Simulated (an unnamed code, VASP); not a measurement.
## Ca2Sc in VASP and in the unnamed code

INCAR

```
PREC     = Accurate       # precision mode
ENCUT    = 600            # plane-wave cutoff, eV
EDIFF    = 1E-7           # SCF threshold, eV
ISMEAR   = 0              # smearing method
SIGMA    = 0.1            # smearing width, eV
LREAL    = False          # projectors in reciprocal space
LASPH    = True           # aspherical terms in the spheres
NELM     = 80             # most SCF steps
ALGO     = Normal         # electronic algorithm
ISIF     = 3              # what is computed and relaxed
LWAVE    = False          # write WAVECAR
LCHARG   = False          # write CHGCAR
GGA      = PE             # functional
IBRION   = 2              # ionic algorithm
NSW      = 90             # ionic steps
EDIFFG   = -0.04          # ionic threshold
```

The input KPOINTS:

```
regular mesh
0
Gamma
  4 4 4
```

File POSCAR:

```
Ca2Sc
1.0
    0.0000000000      4.2431895625      4.2431895625
    4.2431895625      0.0000000000      4.2431895625
    4.2431895625      4.2431895625      0.0000000000
Ca Sc
4 2
Direct
    0.6250000000      0.6250000000      0.6250000000
    0.1250000000      0.6250000000      0.6250000000
    0.6250000000      0.6250000000      0.1250000000
    0.6250000000      0.1250000000      0.6250000000
    0.0000000000      0.0000000000      0.0000000000
    0.2500000000      0.2500000000      0.2500000000
```

Input for the unnamed code:

```yaml
crystal:
  lattice:
    - [0.0, 4.2431895625, 4.2431895625]
    - [4.2431895625, 0.0, 4.2431895625]
    - [4.2431895625, 4.2431895625, 0.0]
  atoms:
    - { symbol: Ca, position: [0.625, 0.625, 0.625] }
    - { symbol: Ca, position: [0.125, 0.625, 0.625] }
    - { symbol: Ca, position: [0.625, 0.625, 0.125] }
    - { symbol: Ca, position: [0.625, 0.125, 0.625] }
    - { symbol: Sc, position: [0.0, 0.0, 0.0] }
    - { symbol: Sc, position: [0.25, 0.25, 0.25] }
basis:
  ecutwfc: 420
kpoints:
  mp_grid: { grid: [4, 4, 4] }
hamiltonian:
  xc: pbe
scf:
  occupations: { method: gaussian, width: 0.1 }
  lower_state_search: "off"
output:
  forces: true
  stress: true
  eigenvalues: true
relax:
  adjacent_minimum: "off"
  f_tol: 0.04
  max_steps: 70
  cell: { stress_tol: 0.4 }
```

Alike in both runs: task relaxation of cell and atoms; functional PBE; k mesh 4 × 4 × 4; occupations gaussian, width 0.1 eV; no spin polarisation.

|  | VASP | unnamed code |
| --- | --- | --- |
| version | VASP 6.6.1 | unnamed code |
| potentials or method | VASP PAW PBE potentials, release 64 (Ca_sv, Sc_sv) | scalar-relativistic, plane waves, PAW |
| plane-wave cutoff (eV) | 600 | 420 |
| valence electrons in the cell | 62 | 62 |

```csv
,VASP,unnamed code,unnamed code less VASP
"gap on the k mesh at the Fermi level, each at its own relaxed structure (eV)",none,none,-
relaxed volume (Å³/atom),36.27,36.15,-0.120
relaxed length of the cell vector where the two differ most in proportion (Å),6.752,6.744,-0.0075
```

A gap of «none» marks a metal or a gap that the smearing closes.

Noted on VASP's run: the volume moved by over 15 %.

How long it took:

- unnamed code: 30 s of wall time on 1 thread of an Arm Neoverse V1, started by `dft run input.yaml --threads 1 --pin off --max-ram 2560MiB --backend cpu --events-out ev --progress --plain --runs-dir out`.

Each time is that of a single run on a host shared with other jobs, which can slow it. The unnamed code's time covers its whole relaxation, of 7 steps. The unnamed code was a development build. These times show the scale of the cost.
